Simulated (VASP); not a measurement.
Wanted: the native input for a VASP 6.6.1 run.

```
Task                   : single point
Functional             : PBEsol
Potentials or basis    : VASP PAW PBE potentials, release 64 (B, P)
Cutoff                 : 520 eV
k mesh                 : 1 × 1 × 10
Occupations            : gaussian, width 0.05 eV
Spin                   : collinear spin
Starting moments       : [0.3, 0.3, 0.3, 0.3, 0.3, 0.3, 0.3, 0.3, 0.3, 0.3, 0.3, 0.3, 0.3, 0.3, 0.3, 0.3, 0.3, 0.3] μB
Dipole correction      : no
Further INCAR settings : LREAL = Auto; ALGO = Normal; EDIFF = 1e-06; NBANDS = 55
```

The structure of BP lies in POSCAR:

```
BP
1.0
   15.4000000000      0.0000000000      0.0000000000
    0.0000000000     19.5000000000      0.0000000000
    0.0000000000      0.0000000000      3.1962447920
B P
9 9
Direct
    0.5000000000      0.7028282637      0.0000000000
    0.5000000000      0.4710245338      0.0000000000
    0.5000000000      0.2392208038      0.0000000000
    0.3962258184      0.5869263987      0.5000000000
    0.3962258184      0.3551226688      0.5000000000
    0.6037741816      0.5869263987      0.5000000000
    0.6037741816      0.3551226688      0.5000000000
    0.2924516369      0.4710245338      0.0000000000
    0.7075483631      0.4710245338      0.0000000000
    0.5000000000      0.7607791962      0.5000000000
    0.5000000000      0.5289754662      0.5000000000
    0.5000000000      0.2971717363      0.5000000000
    0.6037741816      0.6448773312      0.0000000000
    0.6037741816      0.4130736013      0.0000000000
    0.3962258184      0.6448773312      0.0000000000
    0.3962258184      0.4130736013      0.0000000000
    0.2924516369      0.5289754662      0.5000000000
    0.7075483631      0.5289754662      0.5000000000
```

One way to write it, as run:

INCAR

```
PREC     = Accurate       # precision mode
ENCUT    = 520            # plane-wave cutoff, eV
EDIFF    = 1E-6           # SCF threshold, eV
ISMEAR   = 0              # smearing method
SIGMA    = 0.05           # smearing width, eV
LREAL    = Auto         
LASPH    = T              # aspherical terms in the spheres
NELM     = 150            # most SCF steps
ALGO     = Normal         # electronic algorithm
ISIF     = 2              # what is computed and relaxed
LWAVE    = F              # write WAVECAR
LCHARG   = F              # write CHGCAR
ISPIN    = 2              # spin polarisation
MAGMOM   = 0.3 0.3 0.3 0.3 0.3 0.3 0.3 0.3 0.3 0.3 0.3 0.3 0.3 0.3 0.3 0.3 0.3 0.3 # initial moments
LORBIT   = 11             # projections on sites
GGA      = PS             # functional
NBANDS   = 55             # bands
```

KPOINTS

```
regular mesh
0
Gamma
  1 1 10
```

Potentials or basis: VASP PAW PBE potentials, release 64 (B, P).

Command:

```bash
$ cat potpaw_PBE.64/B/POTCAR potpaw_PBE.64/P/POTCAR > POTCAR
$ mpirun -np 1 vasp_std > vasp.out
```

Results of the run:

```
Largest force                                         : 2.837 eV/Å
Net moment                                            : 3.64 μB per cell
Site moments                                          : B +0.00, +0.04, +0.43, +0.01, +0.14, +0.10 (each value once); P +0.26, +0.04, +0.02, +0.20, -0.00, -0.03 (each value once) μB
Valence electrons inside the program's atomic spheres : B 1.91, 1.94, 1.62, 1.90, 1.78, 1.75 (each value once); P 2.46, 2.54, 2.53, 2.50, 2.52 (each value once)
```

Caveat: a moment this small can come from the mesh or the smearing; the PAW data sets were made with another functional, which shifts forces and pressure a little.

It took 75 min on 1 thread of Oxide Virtual Turin-like Processor (shared host), peak memory 1.4 GiB.
